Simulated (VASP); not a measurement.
Wanted: the native input for a VASP 6.6.1 run.

```
Task                   : single point
Functional             : PBEsol
Potentials or basis    : VASP PAW PBE potentials, release 64 (Cr_pv, Cu, O)
Cutoff                 : 600 eV
k mesh                 : 11 × 11 × 11
Occupations            : fermi-dirac, width 0.08 eV
Spin                   : collinear spin, ferromagnetic start
Starting moments       : [3.3, 0.0, 0.0, 0.0] μB
Fixed moment           : 3.3 μB
Dipole correction      : no
Further INCAR settings : ALGO = Normal; EDIFF = 1e-06; NBANDS = 30
```

The structure of CrCuO2 lies in POSCAR:

```
CrCuO2
1.0
    1.4867000000      0.8583466452      5.7000000000
   -1.4867000000      0.8583466452      5.7000000000
    0.0000000000     -1.7166932904      5.7000000000
Cr Cu O
1 1 2
Direct
    0.5000000000      0.5000000000      0.5000000000
    0.0000000000      0.0000000000      0.0000000000
    0.1079200000      0.1079200000      0.1079200000
    0.8920800000      0.8920800000      0.8920800000
```

One way to write it, as run:

INCAR

```
PREC = Accurate
ENCUT = 600
EDIFF = 1E-6
ISMEAR = -1
SIGMA = 0.08
LREAL = False
LASPH = True
NELM = 200
ALGO = Normal
ISIF = 2
LWAVE = False
LCHARG = True
ISPIN = 2
MAGMOM = 3.3 0 0 0
LORBIT = 11
NUPDOWN = 3.3
LMAXMIX = 4
GGA = PS
LELF = True
LVHAR = True
NBANDS = 30
GGA_COMPAT = False
```

KPOINTS

```
regular mesh
0
Gamma
  11 11 11
```

Potentials or basis: VASP PAW PBE potentials, release 64 (Cr_pv, Cu, O).

The run is started by

```sh
$ cat potpaw_PBE.64/Cr_pv/POTCAR potpaw_PBE.64/Cu/POTCAR potpaw_PBE.64/O/POTCAR > POTCAR
$ mpirun -np 1 vasp_std > vasp.out
```

Results of the run:

```yaml
Pressure: -1.2 GPa
Largest_force: 0.066 eV/Å
Net_moment: 3.30 μB per cell
Site_moments: Cr +2.90; Cu +0.20; O +0.01 μB
Valence_electrons_inside_the_program's_atomic_spheres: Cr 10.77; Cu 9.94; O 5.03
```

Caveat: the PAW data sets were made with another functional, which shifts forces and pressure a little; the total moment is fixed, so each spin has its own Fermi level and the state may be an excited one.

It took 33 min on 1 thread of Oxide Virtual Turin-like Processor, on a shared host, peak memory 0.62 GiB.
